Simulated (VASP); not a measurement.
Here is a VASP 6.6.1 calculation.

The input INCAR:

```
SYSTEM = Si63N
PREC = Accurate
ENCUT = 520
EDIFF = 1E-6
ISMEAR = -1
SIGMA = 0.05
LREAL = Auto
LASPH = .TRUE.
NELM = 80
ALGO = Normal
ISIF = 2
LWAVE = .FALSE.
LCHARG = .FALSE.
GGA = PS
NELECT = 256.0
ISYM = 0
NBANDS = 166
```

The input KPOINTS:

```
Automatic mesh
0
Gamma
  1 1 1
  0.25 0.25 0.25
```

File POSCAR:

```
Si63N
1.0
   10.8655790000      0.0000000000      0.0000000000
    0.0000000000     10.8655790000      0.0000000000
    0.0000000000      0.0000000000     10.8655790000
Si N
63 1
Direct
    0.9995320000      0.0001140000      0.9998540000
    0.9998700000      0.0004630000      0.4996880000
    0.9998420000      0.4999200000      0.0001870000
    0.0000530000      0.5002440000      0.5000200000
    0.4992920000      0.0004520000      0.0001640000
    0.4996470000      0.0006270000      0.5000260000
    0.4996550000      0.5002600000      0.0003710000
    0.1243760000      0.1249740000      0.1246910000
    0.1282120000      0.1287440000      0.6254250000
    0.1281770000      0.6256550000      0.1284870000
    0.1246270000      0.6258080000      0.6255640000
    0.6250550000      0.1287230000      0.1285090000
    0.6252000000      0.1252130000      0.6255510000
    0.6252030000      0.6258370000      0.1249300000
    0.6073150000      0.6078840000      0.6076920000
    0.2492730000      0.2498710000      0.9989200000
    0.2554830000      0.2560540000      0.4981580000
    0.2497510000      0.7503090000      0.0003860000
    0.2560810000      0.7441490000      0.5020790000
    0.7497000000      0.2503180000      0.0003980000
    0.7435430000      0.2566740000      0.5020820000
    0.7497040000      0.7503280000      0.9995020000
    0.7433230000      0.7439060000      0.4978440000
    0.3742750000      0.3748320000      0.1244690000
    0.3922840000      0.3928920000      0.6075360000
    0.3748330000      0.8719140000      0.1283010000
    0.3748260000      0.8759800000      0.6252910000
    0.8713040000      0.3754370000      0.1283090000
    0.8754610000      0.3753440000      0.6252900000
    0.8750750000      0.8756160000      0.1249820000
    0.8721120000      0.8726970000      0.6250500000
    0.2492860000      0.9992300000      0.2496110000
    0.2497560000      0.0005650000      0.7500350000
    0.2554270000      0.4983140000      0.2557310000
    0.2561180000      0.5023470000      0.7438690000
    0.7497290000      0.0005950000      0.2500620000
    0.7497150000      0.9998000000      0.7500610000
    0.7435240000      0.5024120000      0.2564480000
    0.7433370000      0.4980340000      0.7436530000
    0.3742610000      0.1247690000      0.3746340000
    0.3748180000      0.1285460000      0.8716060000
    0.3921350000      0.6078420000      0.3925170000
    0.3747920000      0.6255430000      0.8757710000
    0.8713200000      0.1285350000      0.3751600000
    0.8750510000      0.1252510000      0.8754020000
    0.8754610000      0.6255490000      0.3751540000
    0.8720810000      0.6252720000      0.8724150000
    0.9986530000      0.2498980000      0.2496440000
    0.0000700000      0.2503060000      0.7500780000
    0.0000650000      0.7502990000      0.2500780000
    0.9992080000      0.7503060000      0.7500660000
    0.4977440000      0.2559970000      0.2557550000
    0.5017470000      0.2567250000      0.7438580000
    0.5017680000      0.7441470000      0.2564450000
    0.4975170000      0.7438950000      0.7436760000
    0.1242020000      0.3748690000      0.3746490000
    0.1279610000      0.3754560000      0.8716410000
    0.1279500000      0.8719430000      0.3751600000
    0.1246820000      0.8756380000      0.8754010000
    0.6072500000      0.3927680000      0.3925090000
    0.6249410000      0.3753760000      0.8757820000
    0.6249490000      0.8760310000      0.3751620000
    0.6246620000      0.8727250000      0.8724360000
    0.4995970000      0.5001820000      0.4999690000
```

Potentials or basis: VASP PAW PBE potentials, release 64 (Si, N).

Command:

```console
$ cat potpaw_PBE.64/Si/POTCAR potpaw_PBE.64/N/POTCAR > POTCAR
$ mpirun -np 1 vasp_std > vasp.out
```

(1) What does it give for the largest force?

## Answers

(1) 0.102 eV/Å.

Caveat: the cell carries a net charge on a neutralising background, which shifts energy and pressure; the PAW data sets were made with another functional, which shifts forces and pressure a little.

Time and hardware: the PBEsol single point behind this (64 atoms in its input) took 34 min on one MPI rank of Intel Xeon 8481C. The host was shared with other jobs, which can slow a run.
